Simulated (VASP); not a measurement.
# AlCl2 (Pnma) in VASP: single point with PBE

Aim: the single point of AlCl2 with PBE.

All numbers are computed with VASP 6.6.1; they aren't measurements. Logs are shortened: lines on timing, memory, paths and dates and some standing lists are left out, and cuts for length are marked.

## Step 1: The cell of the first run

Symmetry: Pnma, No. 62, orthorhombic system. The conventional cell has a = 7.067 Å, b = 4.244 Å, c = 8.446 Å, α = 90.00°, β = 90.00°, γ = 90.00°. Al (site symmetry m) has 9 Cl at 2.75 to 3.19 Å within 3.6 Å. Cl (site symmetry m) has 4 Al at 2.75 to 2.82 Å and 8 Cl at 3.16 to 3.46 Å within 3.6 Å. Within 3.8 Å of Cl (site symmetry m) lie 5 Al at 2.90 to 3.19 Å and 10 Cl at 3.26 to 3.78 Å.

## Step 2: Single point, PBE

INCAR

```
SYSTEM = AlCl2
PREC = Accurate
ENCUT = 500
EDIFF = 1E-6
ISMEAR = 1
SIGMA = 0.0149
LREAL = .FALSE.
LASPH = .TRUE.
NELM = 120
ALGO = Normal
ISIF = 2
LWAVE = .FALSE.
LCHARG = .TRUE.
GGA = PE
LELF = .TRUE.
LVHAR = .TRUE.
NBANDS = 46
GGA_COMPAT = .FALSE.
```

KPOINTS

```
Automatic mesh
0
G
  4 3 6
  0 0 0
```

POSCAR

```
AlCl2
1.0
    7.0670670000      0.0000000000      0.0000000000
    0.0000000000      8.4458540000      0.0000000000
    0.0000000000      0.0000000000      4.2440080000
Al Cl
4 8
Direct
    0.2504000000      0.1180000000      0.2500000000
    0.7496000000      0.8820000000      0.7500000000
    0.7504000000      0.3820000000      0.2500000000
    0.2496000000      0.6180000000      0.7500000000
    0.3560000000      0.4310000000      0.2500000000
    0.6440000000      0.5690000000      0.7500000000
    0.8560000000      0.0690000000      0.2500000000
    0.1440000000      0.9310000000      0.7500000000
    0.0270000000      0.3290000000      0.7500000000
    0.9730000000      0.6710000000      0.2500000000
    0.5270000000      0.1710000000      0.7500000000
    0.4730000000      0.8290000000      0.2500000000
```

Potentials or basis: VASP PAW PBE potentials, release 64 (Al, Cl).

Command:

```
> cat potpaw_PBE.64/Al/POTCAR potpaw_PBE.64/Cl/POTCAR > POTCAR
> mpirun -np 1 vasp_std > vasp.out
```

OUTCAR:

```text
SYSTEM = AlCl2
   PREC = Accurate
   ENCUT = 500
   EDIFF = 1E-6
   ISMEAR = 1
   LREAL = .FALSE.
   LASPH = .TRUE.
   NELM = 120
   ISIF = 2
   GGA = PE

 ion  position               nearest neighbor table
   1  0.250  0.118  0.250-   5 2.75   8 2.75   8 2.75   7 2.82  12 2.90  11 2.92  11 2.92
   2  0.750  0.882  0.750-   6 2.75   7 2.75   7 2.75   8 2.82  11 2.90  12 2.92  12 2.92
   3  0.750  0.382  0.250-   7 2.75   6 2.75   6 2.75   5 2.82  10 2.90   9 2.92   9 2.92
   4  0.250  0.618  0.750-   8 2.75   5 2.75   5 2.75   6 2.82   9 2.90  10 2.92  10 2.92
   5  0.356  0.431  0.250-   1 2.75   4 2.75   4 2.75   3 2.82
   6  0.644  0.569  0.750-   2 2.75   3 2.75   3 2.75   4 2.82
   7  0.856  0.069  0.250-   3 2.75   2 2.75   2 2.75   1 2.82
   8  0.144  0.931  0.750-   4 2.75   1 2.75   1 2.75   2 2.82
   9  0.027  0.329  0.750-   4 2.90   3 2.92   3 2.92
  10  0.973  0.671  0.250-   3 2.90   4 2.92   4 2.92
  11  0.527  0.171  0.750-   2 2.90   1 2.92   1 2.92
  12  0.473  0.829  0.250-   1 2.90   2 2.92   2 2.92

  LATTYP: Found a simple orthorhombic cell.
 ALAT       =     4.2440080000
 B/A-ratio  =     1.6651870119
 C/A-ratio  =     1.9900655230

  Lattice vectors:

 A1 = (   0.0000000000,   0.0000000000,   4.2440080000)
 A2 = (   7.0670670000,   0.0000000000,   0.0000000000)
 A3 = (   0.0000000000,   8.4458540000,   0.0000000000)

Analysis of symmetry for initial positions (statically):
=====================================================================
 Subroutine PRICEL returns:
 Original cell was already a primitive cell.

 Routine SETGRP: Setting up the symmetry group for a
 simple orthorhombic supercell.

 Subroutine GETGRP returns: Found  8 space group operations
 (whereof  2 operations were pure point group operations)
 out of a pool of  8 trial point group operations.

The static configuration has the point symmetry S_2 .
 The point group associated with its full space group is D_2h.

Analysis of symmetry for dynamics (positions and initial velocities):
=====================================================================
 Subroutine PRICEL returns:
 Original cell was already a primitive cell.

 Routine SETGRP: Setting up the symmetry group for a
 simple orthorhombic supercell.

 Subroutine GETGRP returns: Found  8 space group operations
 (whereof  2 operations were pure point group operations)
 out of a pool of  8 trial point group operations.

The dynamic configuration has the point symmetry S_2 .
 The point group associated with its full space group is D_2h.

 Subroutine INISYM returns: Found  8 space group operations
 (whereof  2 operations are pure point group operations),
 and found     1 'primitive' translations

----------------------------------------------------------------------------------------

                                     Primitive cell

  volume of cell :     253.3139

  direct lattice vectors                    reciprocal lattice vectors
     7.067067000  0.000000000  0.000000000     0.141501418  0.000000000  0.000000000
     0.000000000  8.445854000  0.000000000     0.000000000  0.118401289  0.000000000
     0.000000000  0.000000000  4.244008000     0.000000000  0.000000000  0.235626323

  length of vectors
     7.067067000  8.445854000  4.244008000     0.141501418  0.118401289  0.235626323

  position of ions in fractional coordinates (direct lattice)
     0.250400000  0.118000000  0.250000000
     0.749600000  0.882000000  0.750000000
     0.750400000  0.382000000  0.250000000
     0.249600000  0.618000000  0.750000000
     0.356000000  0.431000000  0.250000000
     0.644000000  0.569000000  0.750000000
     0.856000000  0.069000000  0.250000000
     0.144000000  0.931000000  0.750000000
     0.027000000  0.329000000  0.750000000
     0.973000000  0.671000000  0.250000000
     0.527000000  0.171000000  0.750000000
     0.473000000  0.829000000  0.250000000

  ion indices of the primitive-cell ions
   primitive index   ion index
                 1           1
                 2           2
                 3           3
                 4           4
                 5           5
                 6           6
                 7           7
                 8           8
                 9           9
                10          10
                11          11
                12          12

----------------------------------------------------------------------------------------

 KPOINTS: Automatic mesh

Automatic generation of k-mesh.
 Grid dimensions read from file:
 generate k-points for:    4    3    6

 Generating k-lattice:

  Cartesian coordinates                     Fractional coordinates (reciprocal lattice)
     0.035375354  0.000000000  0.000000000     0.250000000  0.000000000  0.000000000
     0.000000000  0.039467096  0.000000000     0.000000000  0.333333333  0.000000000
     0.000000000  0.000000000  0.039271054     0.000000000  0.000000000  0.166666667

  Length of vectors
     0.035375354  0.039467096  0.039271054

  Shift w.r.t. Gamma in fractional coordinates (k-lattice)
     0.000000000  0.000000000  0.000000000

 Subroutine IBZKPT returns following result:
 ===========================================

 Found     24 irreducible k-points:

 Following reciprocal coordinates:
            Coordinates               Weight
  0.000000  0.000000  0.000000      1.000000
  0.250000  0.000000  0.000000      2.000000
  0.500000  0.000000  0.000000      1.000000
  0.000000  0.333333  0.000000      2.000000
  0.250000  0.333333  0.000000      4.000000
  0.500000  0.333333  0.000000      2.000000
[... 16 lines left out ...]
  0.250000  0.333333  0.500000      4.000000
  0.500000  0.333333  0.500000      2.000000
   k-points           NKPTS =     24   k-points in BZ     NKDIM =     24   number of bands    NBANDS=     46
   number of dos      NEDOS =    301   number of ions     NIONS =     12
   total plane-waves  NPLWV = 110592
   dimension x,y,z NGX =    54 NGY =   64 NGZ =   32
   dimension x,y,z NGXF=   108 NGYF=  128 NGZF=   64
   ions per type =               4   8
   NGX,Y,Z   is equivalent  to a cutoff of  12.70, 12.60, 12.54 a.u.
   NGXF,Y,Z  is equivalent  to a cutoff of  25.41, 25.20, 25.07 a.u.
 SYSTEM =  AlCl2
   PREC   = accura    normal or accurate (medium, high low for compatibility)
   ISTART =      0    job   : 0-new  1-cont  2-samecut
   ICHARG =      2    charge: 1-file 2-atom 10-const
   ISPIN  =      1    spin polarized calculation?
   LNONCOLLINEAR =      F non collinear calculations
   LSORBIT =      F    spin-orbit coupling
   LASPH  =      T    aspherical Exc in radial PAW
   ENCUT  =  500.0 eV  36.75 Ry    6.06 a.u.  12.88 15.40  7.74*2*pi/ulx,y,z
   NELM   =    120;   NELMIN=  2; NELMDL= -5     # of ELM steps
   EDIFF  = 0.1E-05   stopping-criterion for ELM
   LREAL  =      F    real-space projection
   EDIFFG = 0.1E-04   stopping-criterion for IOM
   NSW    =      0    number of steps for IOM
   IBRION =     -1    ionic relax: 0-MD 1-quasi-New 2-CG
   NFREE  =      0    steps in history (QN), initial steepest desc. (CG)
   ISIF   =      2    stress and relaxation
   ISYM   =      2    0-nonsym 1-usesym 2-fastsym
   POTIM  = 0.5000    time-step for ionic-motion
   TEBEG  =    0.0;   TEEND  =   0.0 temperature during run
   PSTRESS=    0.0 pullay stress
   NELECT =      68.0000    total number of electrons
   NUPDOWN=      -1.0000    fix difference up-down
   EMIN   =  10.00;   EMAX   =-10.00  energy-range for DOS
   EFERMI =   0.00;   METHOD = LEGACY
   ISMEAR =     1;   SIGMA  =   0.01  broadening in eV -4-tet -1-fermi 0-gaus
   EFERMI_NEDOS =   21; number of points for ismear=-14 and -15
   IALGO  =     38    algorithm
   IMIX   =      4    mixing-type and parameters
     AMIX     =   0.40;   BMIX     =  1.00
     AMIX_MAG =   1.60;   BMIX_MAG =  1.00
  volume/ion in A,a.u.               =      21.11       142.45
  Fermi-wavevector in a.u.,A,eV,Ry     =   1.056067  1.995677 15.174272  1.115278
  Thomas-Fermi vector in A             =   2.191289
   LORBIT       =      0    0 simple, 1 ext, 2 COOP (PROOUT), +10 PAW based schemes
   GGA     = PE    functional components
   LHFCALC =     F    Hartree Fock is set to
   AEXX    =    0.0000 exact exchange contribution
   IVDW    =     0    specifies the selected vdW correction
   LEPSILON=     F    determine dielectric tensor
   LRPA    =     F    only Hartree local field effects (RPA)
 non-spin polarized calculation
 Methfessel and Paxton  Order N= 1 SIGMA  =   0.01
  energy-cutoff  :      500.00
  volume of cell :      253.31
 maximum number of plane-waves:      6452
 NGX is ok and might be reduce to    54

 number of electron      67.9999982 magnetization

 Free energy of the ion-electron system (eV)
  ---------------------------------------------------
  ext. energy  EPLUGINS =         0.00000000
  ---------------------------------------------------
  free energy    TOTEN  =       -36.25563462 eV

  energy without entropy =      -36.25578000  energy(sigma->0) =      -36.25568308

 E-fermi :   4.4409     XC(G=0):  -9.3328

 val. band max:        4.4059252393   @ k =   0.2500   0.3333   0.0000
 cond. band min:       4.4516836224   @ k =   0.2500   0.0000   0.0000
 fundamental gap:      0.0457583831
 Fermi energy:         4.4409179325

 k-point     1 :       0.0000    0.0000    0.0000
  band No.  band energies     occupation
      1     -12.0729      2.00000
      2     -11.6792      2.00000
      3     -11.2166      2.00000
      4     -11.0794      2.00000
      5     -10.7643      2.00000
      6     -10.5137      2.00000
[... 38 lines left out ...]
     45       9.0081      0.00000
     46       9.1803      0.00000

 k-point     2 :       0.2500    0.0000    0.0000
  band No.  band energies     occupation
      1     -12.0051      2.00000
      2     -11.7012      2.00000
      3     -11.2414      2.00000
      4     -11.2234      2.00000
      5     -10.6312      2.00000
      6     -10.5764      2.00000
[... 38 lines left out ...]
     45       8.8029      0.00000
     46       9.1281      0.00000

 k-point     3 :       0.5000    0.0000    0.0000
  band No.  band energies     occupation
      1     -11.8362      2.00000
      2     -11.8362      2.00000
      3     -11.2879      2.00000
      4     -11.2879      2.00000
      5     -10.5862      2.00000
      6     -10.5862      2.00000
[... 38 lines left out ...]
     45       9.1579      0.00000
     46       9.1808      0.00000

 k-point     4 :       0.0000    0.3333    0.0000
  band No.  band energies     occupation
      1     -11.9945      2.00000
      2     -11.8053      2.00000
      3     -11.1624      2.00000
      4     -11.0987      2.00000
      5     -10.7253      2.00000
      6     -10.6272      2.00000
[... 920 lines left out ...]
     45       9.4906      0.00000
     46       9.4906      0.00000

 k-point    23 :       0.2500    0.3333    0.5000
  band No.  band energies     occupation
      1     -11.3637      2.00000
      2     -11.3637      2.00000
      3     -11.3274      2.00000
      4     -11.3274      2.00000
      5     -10.6535      2.00000
      6     -10.6535      2.00000
[... 38 lines left out ...]
     45       9.6560      0.00000
     46       9.6575      0.00000

 k-point    24 :       0.5000    0.3333    0.5000
  band No.  band energies     occupation
      1     -11.3414      2.00000
      2     -11.3414      2.00000
      3     -11.3414      2.00000
      4     -11.3414      2.00000
      5     -10.6163      2.00000
      6     -10.6163      2.00000
[... 38 lines left out ...]
     45       9.8178      0.00000
     46       9.8178      0.00000

------------------------ aborting loop because EDIFF is reached ----------------------------------------

  FORCE on cell =-STRESS in cart. coord.  units (eV):
  Direction    XX          YY          ZZ          XY          YZ          ZX
  --------------------------------------------------------------------------------------
  -------------------------------------------------------------------------------------
  Total       -2.3300119     -2.4457708     -6.2676333      0.0000000      0.0000000      0.0000000
  in kB      -14.7370225    -15.4691824    -39.6419663      0.0000000      0.0000000      0.0000000
  external PRESSURE =     -23.2827237 kB  Pullay stress =       0.0000000 kB

 VOLUME and BASIS-vectors are now :
 -----------------------------------------------------------------------------
  energy-cutoff  :      500.00
  volume of cell :      253.31
      direct lattice vectors                 reciprocal lattice vectors
     7.067067000  0.000000000  0.000000000     0.141501418  0.000000000  0.000000000
     0.000000000  8.445854000  0.000000000     0.000000000  0.118401289  0.000000000
     0.000000000  0.000000000  4.244008000     0.000000000  0.000000000  0.235626323

 POSITION                                       TOTAL-FORCE (eV/Angst)
 -----------------------------------------------------------------------------------
      1.76959      0.99661      1.06100         0.221335     -0.224455     -0.000000
      5.29747      7.44924      3.18301        -0.221335      0.224455     -0.000000
      5.30313      3.22632      1.06100         0.221335      0.224455     -0.000000
      1.76394      5.21954      3.18301        -0.221335     -0.224455     -0.000000
      2.51588      3.64016      1.06100        -0.105336      0.169798      0.000000
      4.55119      4.80569      3.18301         0.105336     -0.169798     -0.000000
      6.04941      0.58276      1.06100        -0.105336     -0.169798      0.000000
      1.01766      7.86309      3.18301         0.105336      0.169798     -0.000000
      0.19081      2.77869      3.18301        -0.066474      0.209213     -0.000000
      6.87626      5.66717      1.06100         0.066474     -0.209213      0.000000
      3.72434      1.44424      3.18301        -0.066474     -0.209213     -0.000000
      3.34272      7.00161      1.06100         0.066474      0.209213     -0.000000
 -----------------------------------------------------------------------------------
    total drift:                                0.000000     -0.000000     -0.000000

  FREE ENERGIE OF THE ION-ELECTRON SYSTEM (eV)
  ---------------------------------------------------
  free  energy   TOTEN  =       -36.2556346211 eV

  energy  without entropy=      -36.2557800004  energy(sigma->0) =      -36.25568308
```

It took 3.8 min on 1 thread of Oxide Virtual Turin-like, shared host; peak memory 0.38 GiB.

Results:

```yaml
Free_energy: -36.2556 eV
Pressure: -2.3 GPa
Largest_force: 0.315 eV/Å
Band_gap_on_the_k_mesh: zero (bands 34 and 35 overlap by 0.28 eV)
```

Forces on the atoms (eV/Å):
```
Al   0.221 -0.224  0.000
Al  -0.221  0.224  0.000
Al   0.221  0.224  0.000
Al  -0.221 -0.224  0.000
Cl  -0.105  0.170  0.000
Cl   0.105 -0.170  0.000
Cl  -0.105 -0.170  0.000
Cl   0.105  0.170  0.000
Cl  -0.066  0.209  0.000
Cl   0.066 -0.209  0.000
Cl  -0.066 -0.209  0.000
Cl   0.066  0.209  0.000
```

The gap in the log of VASP goes by the Fermi energy; the results here count the filled bands.